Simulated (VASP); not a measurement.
Runs of VASP 6.6.1 on TiB. The structure is that of space group Fm-3m (No. 225), or close to it. The cells are those of the table. The cell was generated, and may not be a known phase.

| task | cell | k mesh | gap on the mesh (eV) | pressure (GPa) |
| --- | --- | --- | --- | --- |
| single point | a = 3.112 Å, angles 60.0°, 2 atoms | 6 × 6 × 6 | none | 18.2 |
| single point | a = 3.204 Å, angles 60.0°, 2 atoms | 22 × 22 × 22 | none | 0.0 |
| single point | a = 3.203 Å, angles 60.0°, 2 atoms | 6 × 6 × 6 | none | (a) |
| relaxation of cell and atoms | relaxed from a = 3.203 Å, angles 60.0°, 2 atoms | 22 × 22 × 22 | none | 0.0 |

Alike in all rows: level PBE; potentials or basis VASP PAW PBE potentials, release 64 (Ti_sv, B); no spin polarisation; cutoff (eV) 500; smearing gaussian 0.1 eV.

Q: Fill in the values left out.

A: (a) 0.3.

Caveats: some runs use coarse meshes; an odd number of electrons without spin polarisation forces a metal; a magnetic or distorted state may lie lower.

A gap of «none» marks levels without a gap at the run's occupations.

Wall times with 2 atoms in the input: PBE single point (3 runs), 5.4 to 62 s each on one MPI rank of Intel Xeon 8481C; PBE cell relaxation, 95 s on one MPI rank of Intel Xeon (Emerald Rapids). The times give a sense of scale, and aren't a controlled comparison. The hosts were shared with other jobs, which can slow a run.
